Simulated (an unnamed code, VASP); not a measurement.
# Two plane-wave programs on H5ClO2

POSCAR

```
H5ClO2
1.0
    3.9244822036      0.0000000000      0.0000000000
    0.0000000000     11.9843048800      0.0000000000
   -1.2699805037      0.0000000000      6.5916533309
H Cl O
20 4 8
Direct
    0.2260846600      0.6022843000      0.9066360400
    0.7739153400      0.1022843000      0.5933639600
    0.7739153400      0.3977157000      0.0933639600
    0.2260846600      0.8977157000      0.4066360400
    0.2179284100      0.4810123400      0.8072908100
    0.7820715900      0.9810123400      0.6927091900
    0.7820715900      0.5189876600      0.1927091900
    0.2179284100      0.0189876600      0.3072908100
    0.7093332500      0.6935539600      0.5691990000
    0.2906667500      0.1935539600      0.9308010000
    0.2906667500      0.3064460400      0.4308010000
    0.7093332500      0.8064460400      0.0691990000
    0.4336477500      0.9026756000      0.1534052600
    0.5663522500      0.4026756000      0.3465947400
    0.5663522500      0.0973244000      0.8465947400
    0.4336477500      0.5973244000      0.6534052600
    0.3801928300      0.8517784200      0.9054185100
    0.6198071700      0.3517784200      0.5945814900
    0.6198071700      0.1482215800      0.0945814900
    0.3801928300      0.6482215800      0.4054185100
    0.0249961500      0.8269215500      0.6528349900
    0.9750038500      0.3269215500      0.8471650100
    0.9750038500      0.1730784500      0.3471650100
    0.0249961500      0.6730784500      0.1528349900
    0.3106757600      0.5569795800      0.8043359800
    0.6893242400      0.0569795800      0.6956640200
    0.6893242400      0.4430204200      0.1956640200
    0.3106757600      0.9430204200      0.3043359800
    0.5580441200      0.6275571500      0.5270770500
    0.4419558800      0.1275571500      0.9729229500
    0.4419558800      0.3724428500      0.4729229500
    0.5580441200      0.8724428500      0.0270770500
```

INCAR.step1

```
PREC = Accurate
ENCUT = 520
ISMEAR = -1
SIGMA = 0.02
LREAL = Auto
LASPH = T
NELM = 100
NBANDS = 70
GGA = PE
ALGO = Normal
EDIFF = 1E-4
LWAVE = T
LCHARG = F
```

The input INCAR.step2:

```
PREC = Accurate
ENCUT = 520
EDIFF = 1E-8
ISMEAR = -1
SIGMA = 0.02
LREAL = Auto
LASPH = T
NELM = 100
ALGO = Normal
ISIF = 2
LWAVE = F
LCHARG = F
METAGGA = R2SCAN
LMIXTAU = T
LEFG = T
NBANDS = 70
ISTART = 1
```

KPOINTS

```
regular mesh
0
Gamma
  6 2 4
```

Input for the unnamed code:

```yaml
crystal:
  lattice:
    - [3.9244822036, 0.0, 0.0]
    - [0.0, 11.98430488, 0.0]
    - [-1.2699805037, 0.0, 6.5916533309]
  atoms:
    - { symbol: H, position: [0.22608466, 0.6022843, 0.90663604] }
    - { symbol: H, position: [0.77391534, 0.1022843, 0.59336396] }
    - { symbol: H, position: [0.77391534, 0.3977157, 0.09336396] }
    - { symbol: H, position: [0.22608466, 0.8977157, 0.40663604] }
    - { symbol: H, position: [0.21792841, 0.48101234, 0.80729081] }
    - { symbol: H, position: [0.78207159, 0.98101234, 0.69270919] }
    - { symbol: H, position: [0.78207159, 0.51898766, 0.19270919] }
    - { symbol: H, position: [0.21792841, 0.01898766, 0.30729081] }
    - { symbol: H, position: [0.70933325, 0.69355396, 0.569199] }
    - { symbol: H, position: [0.29066675, 0.19355396, 0.930801] }
    - { symbol: H, position: [0.29066675, 0.30644604, 0.430801] }
    - { symbol: H, position: [0.70933325, 0.80644604, 0.069199] }
    - { symbol: H, position: [0.43364775, 0.9026756, 0.15340526] }
    - { symbol: H, position: [0.56635225, 0.4026756, 0.34659474] }
    - { symbol: H, position: [0.56635225, 0.0973244, 0.84659474] }
    - { symbol: H, position: [0.43364775, 0.5973244, 0.65340526] }
    - { symbol: H, position: [0.38019283, 0.85177842, 0.90541851] }
    - { symbol: H, position: [0.61980717, 0.35177842, 0.59458149] }
    - { symbol: H, position: [0.61980717, 0.14822158, 0.09458149] }
    - { symbol: H, position: [0.38019283, 0.64822158, 0.40541851] }
    - { symbol: Cl, position: [0.02499615, 0.82692155, 0.65283499] }
    - { symbol: Cl, position: [0.97500385, 0.32692155, 0.84716501] }
    - { symbol: Cl, position: [0.97500385, 0.17307845, 0.34716501] }
    - { symbol: Cl, position: [0.02499615, 0.67307845, 0.15283499] }
    - { symbol: O, position: [0.31067576, 0.55697958, 0.80433598] }
    - { symbol: O, position: [0.68932424, 0.05697958, 0.69566402] }
    - { symbol: O, position: [0.68932424, 0.44302042, 0.19566402] }
    - { symbol: O, position: [0.31067576, 0.94302042, 0.30433598] }
    - { symbol: O, position: [0.55804412, 0.62755715, 0.52707705] }
    - { symbol: O, position: [0.44195588, 0.12755715, 0.97292295] }
    - { symbol: O, position: [0.44195588, 0.37244285, 0.47292295] }
    - { symbol: O, position: [0.55804412, 0.87244285, 0.02707705] }
kpoints:
  mp_grid: { grid: [6, 2, 4] }
scf:
  occupations: { method: fermi_dirac, width: 0.02 }
hamiltonian:
  xc: r2scan
  pseudopotentials: { kind: paw }
output:
  forces: true
  stress: true
  populations: true
  efg:
    quadrupole_moments_barn: { H: 0.00285783, Cl: -0.08112, O: -0.02558 }
    contact_densities: true
```

Alike in both runs: task electric field gradients; functional r2SCAN; k mesh 6 × 2 × 4; occupations fermi-dirac, width 0.02 eV; no spin polarisation.

```csv
,VASP,unnamed code
version,VASP 6.6.1,unnamed code
potentials or method,"VASP PAW PBE potentials, release 64 (H, Cl, O)","plane-wave PAW, scalar-relativistic"
plane-wave cutoff (eV),520,500
valence electrons in the cell,96,96
```

```csv
,VASP,unnamed code,unnamed code less VASP
gap on the k mesh at the Fermi level (eV),5.91,5.90,-0.012
pressure (GPa),-0.1,0.1,+0.13
rms of the force components (eV/Å),0.006,0.050,+0.0445
size of Vzz on the site where it differs most (V/Å²),155.7,160.0,+4.23
```

VASP's potentials were made for PBE, not for r2SCAN. Atom by atom the forces differ by 0.052 eV/Å (rms over components).

Cost of the runs:

|  | unnamed code | VASP |
| --- | --- | --- |
| wall time | 123 s | not given |
| run on | 1 thread | 1 core |
| processor | Arm Neoverse V1 | Intel Xeon Platinum 8559C (Emerald Rapids) |
| launch command | `dft run input.yaml --threads 1 --pin off --max-ram 2560MiB --backend cpu --events-out ev --progress --plain --runs-dir out` | `mpirun -np 1 vasp_std > vasp.out` |

Each run was timed once on a host shared with other jobs, which can slow it. A run may also have computed things that aren't shown. The unnamed code was a development build.
